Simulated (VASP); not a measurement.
# NbSnSe4 (Cmmm) in VASP: relaxation of cell and atoms with PBE

Aim: the relaxation of cell and atoms of NbSnSe4 with PBE.

All numbers are computed with VASP 6.6.1; they aren't measurements. Logs are shortened: lines on timing, memory, paths and dates and some standing lists are left out, and cuts for length are marked.

### 1 The cell of the first run

The structure is orthorhombic, space group Cmmm (No. 65). Conventional cell: a = 8.033 Å, b = 8.229 Å, c = 3.852 Å, α = 90.00°, β = 90.00°, γ = 90.00°. Nb (site symmetry mmm) has 6 Se at 2.45 Å within 3.2 Å. Within 3.3 Å of Sn (site symmetry mmm) lie 6 Se at 2.50 to 2.54 Å. Se (site symmetry 2mm) has 2 Nb at 2.45 Å and 1 Sn at 2.50 Å and 1 Se at 3.04 Å within 3.2 Å. Within 3.6 Å of Se (site symmetry m2m) lie 1 Nb at 2.45 Å and 2 Sn at 2.54 Å and 9 Se at 3.32 to 3.56 Å.

The cell was built from a structure type or drawn by symmetry, and may not be a known phase.

### 2 Relaxation of cell and atoms, PBE

INCAR reads:

```
PREC = Accurate
ENCUT = 500
EDIFF = 1E-7
ISMEAR = 0
SIGMA = 0.15
LREAL = False
LASPH = True
NELM = 120
ALGO = Normal
ISIF = 3
LWAVE = False
LCHARG = False
GGA = PE
IBRION = 2
NSW = 36
EDIFFG = -0.08
GGA_COMPAT = False
NELMIN = 4
```

KPOINTS reads:

```
regular mesh
0
Gamma
  2 2 3
```

POSCAR reads:

```
NbSnSe4
1.0
    4.0163466700     -4.1145741900      0.0000000000
    4.0163466700      4.1145741900      0.0000000000
    0.0000000000      0.0000000000      3.8521902400
Nb Sn Se
1 1 4
Direct
    0.5000000000      0.5000000000      0.5000000000
    0.0000000000      0.0000000000      0.0000000000
    0.6892242400      0.6892242400      0.0000000000
    0.7980482100      0.2019517900      0.5000000000
    0.2019517900      0.7980482100      0.5000000000
    0.3107757600      0.3107757600      0.0000000000
```

Potentials or basis: VASP PAW PBE potentials, release 64 (Nb_sv, Sn_d, Se).

Run with:

```sh
$ cat potpaw_PBE.64/Nb_sv/POTCAR potpaw_PBE.64/Sn_d/POTCAR potpaw_PBE.64/Se/POTCAR > POTCAR
$ mpirun -np 1 vasp_std > vasp.out
```

OUTCAR:

```text
PREC = Accurate
   ENCUT = 500
   EDIFF = 1E-7
   ISMEAR = 0
   LREAL = False
   LASPH = True
   NELM = 120
   ISIF = 3
   GGA = PE
   IBRION = 2
   NSW = 36
   EDIFFG = -0.08
   NELMIN = 4

 ion  position               nearest neighbor table
   1  0.500  0.500  0.500-   4 2.45   5 2.45   3 2.45   6 2.45   3 2.45   6 2.45
   2  0.000  0.000  0.000-   3 2.50   6 2.50   5 2.54   4 2.54   4 2.54   5 2.54
   3  0.689  0.689  0.000-   1 2.45   1 2.45   2 2.50
   4  0.798  0.202  0.500-   1 2.45   2 2.54   2 2.54
   5  0.202  0.798  0.500-   1 2.45   2 2.54   2 2.54
   6  0.311  0.311  0.000-   1 2.45   1 2.45   2 2.50

  LATTYP: Found a base centered orthorhombic cell.
 ALAT       =     8.0326933400
 B/A-ratio  =     1.0244569326
 C/A-ratio  =     0.4795639615

  Lattice vectors:

 A1 = (   4.0163466700,  -4.1145741900,   0.0000000000)
 A2 = (   4.0163466700,   4.1145741900,   0.0000000000)
 A3 = (   0.0000000000,   0.0000000000,   3.8521902400)

Analysis of symmetry for initial positions (statically):
=====================================================================
 Subroutine PRICEL returns:
 Original cell was already a primitive cell.

 Routine SETGRP: Setting up the symmetry group for a
 base centered orthorhombic supercell.

 Subroutine GETGRP returns: Found  8 space group operations
 (whereof  8 operations were pure point group operations)
 out of a pool of  8 trial point group operations.

The static configuration has the point symmetry D_2h.

Analysis of symmetry for dynamics (positions and initial velocities):
=====================================================================
 Subroutine PRICEL returns:
 Original cell was already a primitive cell.

 Routine SETGRP: Setting up the symmetry group for a
 base centered orthorhombic supercell.

 Subroutine GETGRP returns: Found  8 space group operations
 (whereof  8 operations were pure point group operations)
 out of a pool of  8 trial point group operations.

The dynamic configuration has the point symmetry D_2h.

 Subroutine INISYM returns: Found  8 space group operations
 (whereof  8 operations are pure point group operations),
 and found     1 'primitive' translations

----------------------------------------------------------------------------------------

                                     Primitive cell

  volume of cell :     127.3192

  direct lattice vectors                    reciprocal lattice vectors
     4.016346670 -4.114574190  0.000000000     0.124491246 -0.121519257  0.000000000
     4.016346670  4.114574190  0.000000000     0.124491246  0.121519257  0.000000000
     0.000000000  0.000000000  3.852190240     0.000000000  0.000000000  0.259592579

  length of vectors
     5.749848810  5.749848810  3.852190240     0.173968388  0.173968388  0.259592579

  position of ions in fractional coordinates (direct lattice)
     0.500000000  0.500000000  0.500000000
     0.000000000  0.000000000  0.000000000
     0.689224240  0.689224240  0.000000000
     0.798048210  0.201951790  0.500000000
     0.201951790  0.798048210  0.500000000
     0.310775760  0.310775760  0.000000000

  ion indices of the primitive-cell ions
   primitive index   ion index
                 1           1
                 2           2
                 3           3
                 4           4
                 5           5
                 6           6

----------------------------------------------------------------------------------------

 KPOINTS: regular mesh

Automatic generation of k-mesh.
 Grid dimensions read from file:
 generate k-points for:    2    2    3

 Generating k-lattice:

  Cartesian coordinates                     Fractional coordinates (reciprocal lattice)
     0.062245623 -0.060759629  0.000000000     0.500000000  0.000000000  0.000000000
     0.062245623  0.060759629  0.000000000     0.000000000  0.500000000  0.000000000
     0.000000000  0.000000000  0.086530860     0.000000000  0.000000000  0.333333333

  Length of vectors
     0.086984194  0.086984194  0.086530860

  Shift w.r.t. Gamma in fractional coordinates (k-lattice)
     0.000000000  0.000000000  0.000000000

 Subroutine IBZKPT returns following result:
 ===========================================

 Found      6 irreducible k-points:

 Following reciprocal coordinates:
            Coordinates               Weight
  0.000000  0.000000  0.000000      1.000000
  0.500000  0.000000  0.000000      2.000000
  0.500000  0.500000  0.000000      1.000000
  0.000000  0.000000  0.333333      2.000000
  0.500000  0.000000  0.333333      4.000000
  0.500000  0.500000  0.333333      2.000000
   k-points           NKPTS =      6   k-points in BZ     NKDIM =      6   number of bands    NBANDS=     30
   number of dos      NEDOS =    301   number of ions     NIONS =      6
   total plane-waves  NPLWV =  49392
   dimension x,y,z NGX =    42 NGY =   42 NGZ =   28
   dimension x,y,z NGXF=    84 NGYF=   84 NGZF=   56
   ions per type =               1   1   4
   NGX,Y,Z   is equivalent  to a cutoff of  12.14, 12.14, 12.08 a.u.
   NGXF,Y,Z  is equivalent  to a cutoff of  24.29, 24.29, 24.17 a.u.
 SYSTEM =  unknown system
   PREC   = accura    normal or accurate (medium, high low for compatibility)
   ISTART =      0    job   : 0-new  1-cont  2-samecut
   ICHARG =      2    charge: 1-file 2-atom 10-const
   ISPIN  =      1    spin polarized calculation?
   LNONCOLLINEAR =      F non collinear calculations
   LSORBIT =      F    spin-orbit coupling
   LASPH  =      T    aspherical Exc in radial PAW
   ENCUT  =  500.0 eV  36.75 Ry    6.06 a.u.  10.48 10.48  7.02*2*pi/ulx,y,z
   NELM   =    120;   NELMIN=  4; NELMDL= -5     # of ELM steps
   EDIFF  = 0.1E-06   stopping-criterion for ELM
   LREAL  =      F    real-space projection
   EDIFFG = -.8E-01   stopping-criterion for IOM
   NSW    =     36    number of steps for IOM
   IBRION =      2    ionic relax: 0-MD 1-quasi-New 2-CG
   NFREE  =      1    steps in history (QN), initial steepest desc. (CG)
   ISIF   =      3    stress and relaxation
   ISYM   =      2    0-nonsym 1-usesym 2-fastsym
   POTIM  = 0.5000    time-step for ionic-motion
   TEBEG  =    0.0;   TEEND  =   0.0 temperature during run
   PSTRESS=    0.0 pullay stress
   NELECT =      51.0000    total number of electrons
   NUPDOWN=      -1.0000    fix difference up-down
   EMIN   =  10.00;   EMAX   =-10.00  energy-range for DOS
   EFERMI =   0.00;   METHOD = LEGACY
   ISMEAR =     0;   SIGMA  =   0.15  broadening in eV -4-tet -1-fermi 0-gaus
   EFERMI_NEDOS =   21; number of points for ismear=-14 and -15
   IALGO  =     38    algorithm
   IMIX   =      4    mixing-type and parameters
     AMIX     =   0.40;   BMIX     =  1.00
     AMIX_MAG =   1.60;   BMIX_MAG =  1.00
  volume/ion in A,a.u.               =      21.22       143.20
  Fermi-wavevector in a.u.,A,eV,Ry     =   1.206795  2.280512 19.814912  1.456355
  Thomas-Fermi vector in A             =   2.342452
   LORBIT       =      0    0 simple, 1 ext, 2 COOP (PROOUT), +10 PAW based schemes
   GGA     = PE    functional components
   LHFCALC =     F    Hartree Fock is set to
   AEXX    =    0.0000 exact exchange contribution
   IVDW    =     0    specifies the selected vdW correction
   LEPSILON=     F    determine dielectric tensor
   LRPA    =     F    only Hartree local field effects (RPA)
 conjugate gradient relaxation of ions
 non-spin polarized calculation
 Gauss-broadening in eV      SIGMA  =   0.15
  energy-cutoff  :      500.00
  volume of cell :      127.32
 maximum number of plane-waves:      3255
 NGX is ok and might be reduce to    42
   NGX = 21   NGY = 21   NGZ = 15

--------------------------------------- Ionic step        1  -------------------------------------------

 number of electron      50.9999996 magnetization

 Free energy of the ion-electron system (eV)
  ---------------------------------------------------
  ext. energy  EPLUGINS =         0.00000000
  ---------------------------------------------------
  free energy    TOTEN  =       -28.29253132 eV

  energy without entropy =      -28.27477274  energy(sigma->0) =      -28.28365203

 E-fermi :   6.6838     XC(G=0): -10.3890

 val. band max:        6.6767635876   @ k =   0.0000   0.0000   0.3333
 cond. band min:       6.9181186458   @ k =   0.0000   0.0000   0.0000
 fundamental gap:      0.2413550583
 Fermi energy:         6.6838059526

 k-point     1 :       0.0000    0.0000    0.0000
  band No.  band energies     occupation
      1     -48.8601      2.00000
      2     -25.0521      2.00000
      3     -25.0296      2.00000
      4     -24.9919      2.00000
      5     -15.5140      2.00000
      6     -15.4130      2.00000
[... 300 lines left out ...]
  FREE ENERGIE OF THE ION-ELECTRON SYSTEM (eV)
  ---------------------------------------------------
  free  energy   TOTEN  =       -30.0933742699 eV

  energy  without entropy=      -30.0494674715  energy(sigma->0) =      -30.07142087

 E-fermi :   4.3965     XC(G=0):  -9.4373

 val. band max:        4.3587738991   @ k =   0.0000   0.0000   0.3333
 cond. band min:       4.4862184999   @ k =   0.5000   0.5000   0.3333
 fundamental gap:      0.1274446008
 Fermi energy:         4.3965221322

 k-point     1 :       0.0000    0.0000    0.0000
  band No.  band energies     occupation
      1     -51.5953      2.00000
      2     -27.6480      2.00000
      3     -27.6040      2.00000
      4     -27.5944      2.00000
      5     -17.4778      2.00000
      6     -17.4292      2.00000
[... 187 lines left out ...]
     29       5.3837      0.00000
     30       6.8755      0.00000

[... ionic steps 4 to 11 ...]

--------------------------------------- Ionic step       12  -------------------------------------------

 number of electron      51.0000022 magnetization

------------------------ aborting loop because EDIFF is reached ----------------------------------------

  FORCE on cell =-STRESS in cart. coord.  units (eV):
  Direction    XX          YY          ZZ          XY          YZ          ZX
  --------------------------------------------------------------------------------------
  -------------------------------------------------------------------------------------
  Total        0.1765622      0.8551699      0.5495440     -0.0000000      0.0000000      0.0000000
  in kB        1.7497579      8.4748639      5.4460650     -0.0000000      0.0000000      0.0000000
  external PRESSURE =       5.2235623 kB  Pullay stress =       0.0000000 kB
[... 65 lines left out ...]
  energy  without entropy=      -30.2676877553  energy(sigma->0) =      -30.28148169

--------------------------------------- Ionic step       14  -------------------------------------------

 number of electron      51.0000020 magnetization

 Free energy of the ion-electron system (eV)
  ---------------------------------------------------
  ext. energy  EPLUGINS =         0.00000000
  ---------------------------------------------------
  free energy    TOTEN  =       -30.29691559 eV

  energy without entropy =      -30.26996634  energy(sigma->0) =      -30.28344096

 E-fermi :   3.9344     XC(G=0):  -9.2268

 val. band max:        3.8776077907   @ k =   0.5000   0.0000   0.0000
 cond. band min:       4.1168250873   @ k =   0.0000   0.0000   0.0000
 fundamental gap:      0.2392172966
 Fermi energy:         3.9343560689

 k-point     1 :       0.0000    0.0000    0.0000
  band No.  band energies     occupation
      1     -52.0734      2.00000
      2     -28.1376      2.00000
      3     -28.0948      2.00000
      4     -28.0676      2.00000
      5     -17.7377      2.00000
      6     -17.6829      2.00000
[... 220 lines left out ...]
  FREE ENERGIE OF THE ION-ELECTRON SYSTEM (eV)
  ---------------------------------------------------
  free  energy   TOTEN  =       -30.2969155862 eV

  energy  without entropy=      -30.2699663424  energy(sigma->0) =      -30.28344096

 reached required accuracy - stopping structural energy minimisation
```

Run time: 6.1 min. Hardware: 1 thread of Intel Xeon Platinum 8488C (Sapphire Rapids), shared host; peak memory 0.23 GiB.

What came out:

```
Free energy                           : -30.2969 eV
Relaxed volume                        : 27.11 Å³/atom
Relaxed cell                          : a = 6.448 Å, b = 6.448 Å, c = 3.912 Å, α = 90.00°, β = 90.00°, γ = 89.15°
Space group after relaxing (to 0.1 Å) : Cmmm (No. 65)
Energy gained by relaxing             : 334.1 meV/atom
Ionic steps                           : 14
Pressure after relaxing               : 0.0 GPa
Largest force after relaxing          : 0.063 eV/Å
Band gap on the k mesh                : zero (an odd number of electrons rules out a gap without spin polarisation)
```

Forces on the atoms (eV/Å):
```
Nb   0.000  0.000  0.000
Sn   0.000  0.000  0.000
Se   0.063  0.000  0.000
Se   0.000  0.008  0.000
Se   0.000 -0.008  0.000
Se  -0.063  0.000  0.000
```

Stress tensor (GPa, compression positive):
```
-0.12  0.00  0.00
 0.00  0.13  0.00
 0.00  0.00 -0.02
```

The path:
| step | energy change (eV) | largest force (eV/Å) | pressure (GPa) | volume (Å³) |
| --- | --- | --- | --- | --- |
| 1 | 0.0000 | 0.5986 | 23.73 | 127.32 |
| 2 | -0.5276 | 1.4066 | -8.78 | 194.42 |
| 3 | -1.8008 | 0.8296 | -0.35 | 157.73 |
| 4 | -1.8020 | 0.8124 | -0.07 | 157.07 |
| 5 | -1.8019 | 0.7958 | 0.20 | 156.43 |
| 6 | -1.9015 | 0.2737 | 0.41 | 157.70 |
| 7 | -1.9320 | 0.2991 | 0.95 | 158.94 |
| 8 | -1.9573 | 0.3260 | -0.57 | 163.34 |
| 9 | -1.9577 | 0.3371 | -0.76 | 163.92 |
| 10 | -1.9821 | 0.2690 | -0.68 | 164.23 |
| 11 | -1.9985 | 0.1013 | -0.62 | 164.60 |
| 12 | -2.0008 | 0.1700 | 0.52 | 161.67 |
| 13 | -2.0027 | 0.1293 | 0.05 | 162.84 |
| 14 | -2.0044 | 0.0628 | 0.00 | 162.64 |

Final structure:
```cif
data_structure
_symmetry_space_group_name_H-M 'P 1'
_symmetry_Int_Tables_number 1
_cell_length_a 6.4479
_cell_length_b 6.4479
_cell_length_c 3.9123
_cell_angle_alpha 90.000
_cell_angle_beta 90.000
_cell_angle_gamma 89.148
_cell_volume 162.64
loop_
_atom_site_label
_atom_site_type_symbol
_atom_site_fract_x
_atom_site_fract_y
_atom_site_fract_z
_atom_site_occupancy
Nb1 Nb 0.50000 0.50000 0.50000 1
Sn1 Sn 0.00000 0.00000 0.00000 1
Se1 Se 0.68664 0.68664 0.00000 1
Se2 Se 0.78351 0.21649 0.50000 1
Se3 Se 0.21649 0.78351 0.50000 1
Se4 Se 0.31336 0.31336 0.00000 1
```

Caveat: the k points lie up to 0.54 Å⁻¹ apart in the final cell, too coarse for converged energies and pressures of a metal; the volume moved by over 15 % at a fixed basis, so the end points are rough; spin-orbit coupling is left out, which moves the levels of the heavy elements; the relaxation stopped at a loose force limit of 0.08 eV/Å, so its end isn't a converged minimum.
